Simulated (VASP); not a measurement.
# Ga2TeS5 (F-43m) in VASP: a series of runs

The runs below take Ga2TeS5 through single point, relaxation of cell and atoms, with PBE.

Everything below comes from runs of VASP 6.6.1. Logs are shortened: lines on timing, memory, paths and dates and some standing lists are left out, and cuts for length are marked.

### 1 The cell of the first run

The structure is cubic, space group F-43m (No. 216). The conventional cell has a = 10.930 Å, b = 10.930 Å, c = 10.930 Å, α = 90.00°, β = 90.00°, γ = 90.00°. Within 3.3 Å of Te (site symmetry -43m) lie 4 S at 2.52 Å. S (site symmetry 3m) has 1 S at 2.21 Å and 1 Te at 2.52 Å within 2.9 Å. Within 2.9 Å of S (site symmetry -43m) lie 4 S at 2.21 Å.

The cell was generated, and may not be a known phase.

### 2 Single point, PBE

File INCAR:

```
SYSTEM = Ga2TeS5
ALGO = Normal
EDIFF = 1E-6
ENCUT = 500
GGA = PE
GGA_COMPAT = .FALSE.
ISIF = 2
ISMEAR = 0
LASPH = .TRUE.
LCHARG = .FALSE.
LREAL = .FALSE.
LWAVE = .FALSE.
NBANDS = 41
NELM = 120
PREC = Accurate
SIGMA = 0.15
```

File KPOINTS:

```
k-points
0
G
  2 2 2
  0 0 0
```

File POSCAR:

```
Ga2TeS5
1.0
    0.0000000000      5.4648085192      5.4648085192
    5.4648085192      0.0000000000      5.4648085192
    5.4648085192      5.4648085192      0.0000000000
Ga Te S
2 1 5
Direct
    0.7500000000      0.7500000000      0.7500000000
    0.0000000000      0.0000000000      0.0000000000
    0.5000000000      0.5000000000      0.5000000000
    0.3668197840      0.3668197840      0.3668197840
    0.3668197840      0.3668197840      0.8995406481
    0.3668197840      0.8995406481      0.3668197840
    0.8995406481      0.3668197840      0.3668197840
    0.2500000000      0.2500000000      0.2500000000
```

Potentials or basis: VASP PAW PBE potentials, release 64 (Ga_d, Te, S).

Run with:

```sh
$ cat potpaw_PBE.64/Ga_d/POTCAR potpaw_PBE.64/Te/POTCAR potpaw_PBE.64/S/POTCAR > POTCAR
$ mpirun -np 1 vasp_std > vasp.out
```

OUTCAR:

```text
SYSTEM = Ga2TeS5
   EDIFF = 1E-6
   ENCUT = 500
   GGA = PE
   ISIF = 2
   ISMEAR = 0
   LASPH = .TRUE.
   LREAL = .FALSE.
   NELM = 120
   PREC = Accurate

 ion  position               nearest neighbor table
   1  0.750  0.750  0.750-
   2  0.000  0.000  0.000-
   3  0.500  0.500  0.500-   4 2.52   5 2.52   6 2.52   7 2.52
   4  0.367  0.367  0.367-   8 2.21   3 2.52
   5  0.367  0.367  0.900-   8 2.21   3 2.52
   6  0.367  0.900  0.367-   8 2.21   3 2.52
   7  0.900  0.367  0.367-   8 2.21   3 2.52
   8  0.250  0.250  0.250-   5 2.21   6 2.21   7 2.21   4 2.21

  LATTYP: Found a face centered cubic cell.
 ALAT       =    10.9296170384

  Lattice vectors:

 A1 = (   0.0000000000,   5.4648085192,   5.4648085192)
 A2 = (   5.4648085192,   0.0000000000,   5.4648085192)
 A3 = (   5.4648085192,   5.4648085192,   0.0000000000)

Analysis of symmetry for initial positions (statically):
=====================================================================
 Subroutine PRICEL returns:
 Original cell was already a primitive cell.

 Routine SETGRP: Setting up the symmetry group for a
 face centered cubic supercell.

 Subroutine GETGRP returns: Found 24 space group operations
 (whereof 24 operations were pure point group operations)
 out of a pool of 48 trial point group operations.

The static configuration has the point symmetry T_d .

Analysis of symmetry for dynamics (positions and initial velocities):
=====================================================================
 Subroutine PRICEL returns:
 Original cell was already a primitive cell.

 Routine SETGRP: Setting up the symmetry group for a
 face centered cubic supercell.

 Subroutine GETGRP returns: Found 24 space group operations
 (whereof 24 operations were pure point group operations)
 out of a pool of 48 trial point group operations.

The dynamic configuration has the point symmetry T_d .

 Subroutine INISYM returns: Found 24 space group operations
 (whereof 24 operations are pure point group operations),
 and found     1 'primitive' translations

----------------------------------------------------------------------------------------

                                     Primitive cell

  volume of cell :     326.4035

  direct lattice vectors                    reciprocal lattice vectors
     0.000000000  5.464808519  5.464808519    -0.091494514  0.091494514  0.091494514
     5.464808519  0.000000000  5.464808519     0.091494514 -0.091494514  0.091494514
     5.464808519  5.464808519  0.000000000     0.091494514  0.091494514 -0.091494514

  length of vectors
     7.728406324  7.728406324  7.728406324     0.158473147  0.158473147  0.158473147

  position of ions in fractional coordinates (direct lattice)
     0.750000000  0.750000000  0.750000000
     0.000000000  0.000000000  0.000000000
     0.500000000  0.500000000  0.500000000
     0.366819784  0.366819784  0.366819784
     0.366819784  0.366819784  0.899540648
     0.366819784  0.899540648  0.366819784
     0.899540648  0.366819784  0.366819784
     0.250000000  0.250000000  0.250000000

  ion indices of the primitive-cell ions
   primitive index   ion index
                 1           1
                 2           2
                 3           3
                 4           4
                 5           5
                 6           6
                 7           7
                 8           8

----------------------------------------------------------------------------------------

 KPOINTS: k-points

Automatic generation of k-mesh.
 Grid dimensions read from file:
 generate k-points for:    2    2    2

 Generating k-lattice:

  Cartesian coordinates                     Fractional coordinates (reciprocal lattice)
    -0.045747257  0.045747257  0.045747257     0.500000000  0.000000000  0.000000000
     0.045747257 -0.045747257  0.045747257     0.000000000  0.500000000  0.000000000
     0.045747257  0.045747257 -0.045747257     0.000000000  0.000000000  0.500000000

  Length of vectors
     0.079236573  0.079236573  0.079236573

  Shift w.r.t. Gamma in fractional coordinates (k-lattice)
     0.000000000  0.000000000  0.000000000

 Subroutine IBZKPT returns following result:
 ===========================================

 Found      3 irreducible k-points:

 Following reciprocal coordinates:
            Coordinates               Weight
  0.000000  0.000000  0.000000      1.000000
  0.500000  0.000000  0.000000      4.000000
  0.500000  0.500000  0.000000      3.000000
   k-points           NKPTS =      3   k-points in BZ     NKDIM =      3   number of bands    NBANDS=     41
   number of dos      NEDOS =    301   number of ions     NIONS =      8
   total plane-waves  NPLWV = 175616
   dimension x,y,z NGX =    56 NGY =   56 NGZ =   56
   dimension x,y,z NGXF=   112 NGYF=  112 NGZF=  112
   ions per type =               2   1   5
   NGX,Y,Z   is equivalent  to a cutoff of  12.05, 12.05, 12.05 a.u.
   NGXF,Y,Z  is equivalent  to a cutoff of  24.09, 24.09, 24.09 a.u.
 SYSTEM =  Ga2TeS5
   PREC   = accura    normal or accurate (medium, high low for compatibility)
   ISTART =      0    job   : 0-new  1-cont  2-samecut
   ICHARG =      2    charge: 1-file 2-atom 10-const
   ISPIN  =      1    spin polarized calculation?
   LNONCOLLINEAR =      F non collinear calculations
   LSORBIT =      F    spin-orbit coupling
   LASPH  =      T    aspherical Exc in radial PAW
   ENCUT  =  500.0 eV  36.75 Ry    6.06 a.u.  14.09 14.09 14.09*2*pi/ulx,y,z
   NELM   =    120;   NELMIN=  2; NELMDL= -5     # of ELM steps
   EDIFF  = 0.1E-05   stopping-criterion for ELM
   LREAL  =      F    real-space projection
   EDIFFG = 0.1E-04   stopping-criterion for IOM
   NSW    =      0    number of steps for IOM
   IBRION =     -1    ionic relax: 0-MD 1-quasi-New 2-CG
   NFREE  =      0    steps in history (QN), initial steepest desc. (CG)
   ISIF   =      2    stress and relaxation
   ISYM   =      2    0-nonsym 1-usesym 2-fastsym
   POTIM  = 0.5000    time-step for ionic-motion
   TEBEG  =    0.0;   TEEND  =   0.0 temperature during run
   PSTRESS=    0.0 pullay stress
   NELECT =      62.0000    total number of electrons
   NUPDOWN=      -1.0000    fix difference up-down
   EMIN   =  10.00;   EMAX   =-10.00  energy-range for DOS
   EFERMI =   0.00;   METHOD = LEGACY
   ISMEAR =     0;   SIGMA  =   0.15  broadening in eV -4-tet -1-fermi 0-gaus
   EFERMI_NEDOS =   21; number of points for ismear=-14 and -15
   IALGO  =     38    algorithm
   IMIX   =      4    mixing-type and parameters
     AMIX     =   0.40;   BMIX     =  1.00
     AMIX_MAG =   1.60;   BMIX_MAG =  1.00
  volume/ion in A,a.u.               =      40.80       275.33
  Fermi-wavevector in a.u.,A,eV,Ry     =   0.941067  1.778358 12.049411  0.885607
  Thomas-Fermi vector in A             =   2.068541
   LORBIT       =      0    0 simple, 1 ext, 2 COOP (PROOUT), +10 PAW based schemes
   GGA     = PE    functional components
   LHFCALC =     F    Hartree Fock is set to
   AEXX    =    0.0000 exact exchange contribution
   IVDW    =     0    specifies the selected vdW correction
   LEPSILON=     F    determine dielectric tensor
   LRPA    =     F    only Hartree local field effects (RPA)
 non-spin polarized calculation
 Gauss-broadening in eV      SIGMA  =   0.15
  energy-cutoff  :      500.00
  volume of cell :      326.40
 maximum number of plane-waves:      8363
   NGX = 29   NGY = 29   NGZ = 29

 number of electron      62.0000025 magnetization

 Free energy of the ion-electron system (eV)
  ---------------------------------------------------
  ext. energy  EPLUGINS =         0.00000000
  ---------------------------------------------------
  free energy    TOTEN  =       -24.26027922 eV

  energy without entropy =      -24.12335165  energy(sigma->0) =      -24.19181544

 E-fermi :   1.1596     XC(G=0):  -6.7915

 val. band max:        1.1378456058   @ k =   0.5000   0.0000   0.0000
 cond. band min:       1.2504088996   @ k =   0.5000   0.5000   0.0000
 fundamental gap:      0.1125632937
 Fermi energy:         1.1595855106

 k-point     1 :       0.0000    0.0000    0.0000
  band No.  band energies     occupation
      1     -15.8821      2.00000
      2     -15.8821      2.00000
      3     -15.8821      2.00000
      4     -15.8807      2.00000
      5     -15.8807      2.00000
      6     -15.7321      2.00000
[... 33 lines left out ...]
     40       5.3186      0.00000
     41       5.9571      0.00000

 k-point     2 :       0.5000    0.0000    0.0000
  band No.  band energies     occupation
      1     -15.8821      2.00000
      2     -15.8821      2.00000
      3     -15.8821      2.00000
      4     -15.8807      2.00000
      5     -15.8807      2.00000
      6     -15.7321      2.00000
[... 33 lines left out ...]
     40       4.6727      0.00000
     41       5.0994      0.00000

 k-point     3 :       0.5000    0.5000    0.0000
  band No.  band energies     occupation
      1     -15.8821      2.00000
      2     -15.8821      2.00000
      3     -15.8821      2.00000
      4     -15.8807      2.00000
      5     -15.8807      2.00000
      6     -15.7322      2.00000
[... 33 lines left out ...]
     40       4.2210      0.00000
     41       4.5339      0.00000

------------------------ aborting loop because EDIFF is reached ----------------------------------------

  FORCE on cell =-STRESS in cart. coord.  units (eV):
  Direction    XX          YY          ZZ          XY          YZ          ZX
  --------------------------------------------------------------------------------------
  -------------------------------------------------------------------------------------
  Total        0.4895013      0.4895013      0.4895013      0.0000000      0.0000000     -0.0000000
  in kB        2.4027556      2.4027556      2.4027556      0.0000000      0.0000000     -0.0000000
  external PRESSURE =       2.4027556 kB  Pullay stress =       0.0000000 kB

 VOLUME and BASIS-vectors are now :
 -----------------------------------------------------------------------------
  energy-cutoff  :      500.00
  volume of cell :      326.40
      direct lattice vectors                 reciprocal lattice vectors
     0.000000000  5.464808519  5.464808519    -0.091494514  0.091494514  0.091494514
     5.464808519  0.000000000  5.464808519     0.091494514 -0.091494514  0.091494514
     5.464808519  5.464808519  0.000000000     0.091494514  0.091494514 -0.091494514

 POSITION                                       TOTAL-FORCE (eV/Angst)
 -----------------------------------------------------------------------------------
      8.19721      8.19721      8.19721         0.000000     -0.000000     -0.000000
      0.00000      0.00000      0.00000         0.000000      0.000000      0.000000
      5.46481      5.46481      5.46481         0.000000      0.000000      0.000000
      4.00920      4.00920      4.00920        -0.005536     -0.005536     -0.005536
      6.92042      6.92042      4.00920         0.005536      0.005536     -0.005536
      6.92042      4.00920      6.92042         0.005536     -0.005536      0.005536
      4.00920      6.92042      6.92042        -0.005536      0.005536      0.005536
      2.73240      2.73240      2.73240         0.000000     -0.000000     -0.000000
 -----------------------------------------------------------------------------------
    total drift:                               -0.000001     -0.000001     -0.000001

  FREE ENERGIE OF THE ION-ELECTRON SYSTEM (eV)
  ---------------------------------------------------
  free  energy   TOTEN  =       -24.2602792235 eV

  energy  without entropy=      -24.1233516540  energy(sigma->0) =      -24.19181544
```

Wall time 63 s (1 thread of Intel Xeon (Emerald Rapids), shared host); peak memory 0.45 GiB.

Results:

```
Free energy            : -24.2603 eV
Pressure               : 0.2 GPa
Largest force          : 0.010 eV/Å
Band gap on the k mesh : zero (bands 31 and 32 overlap by 1.02 eV)
```

Forces on the atoms (eV/Å):
```
Ga   0.000  0.000  0.000
Ga   0.000  0.000  0.000
Te   0.000  0.000  0.000
S   -0.006 -0.006 -0.006
S    0.006  0.006 -0.006
S    0.006 -0.006  0.006
S   -0.006  0.006  0.006
S    0.000  0.000  0.000
```

Levels at points of the mesh, in eV from the Fermi level:
```tsv
k point	band 29	band 30	band 31	band 32	band 33	band 34	band 35	band 36
(0.00, 0.00, 0.00)	-1.19	-0.93	-0.93	-0.93	0.30	0.30	0.30	1.41
(0.50, 0.00, 0.00)	-0.93	-0.53	-0.02	-0.02	0.18	0.52	0.52	1.25
(0.50, 0.50, 0.00)	-1.26	-1.26	0.09	0.09	0.72	0.84	1.03	1.03
```

Caveat: the k points lie up to 0.50 Å⁻¹ apart, too coarse for converged energies and pressures of a metal; spin-orbit coupling is left out, which moves the levels of the heavy elements.

[end of part 1 of 2]

The gap in the log of VASP goes by the Fermi energy; the results here count the filled bands.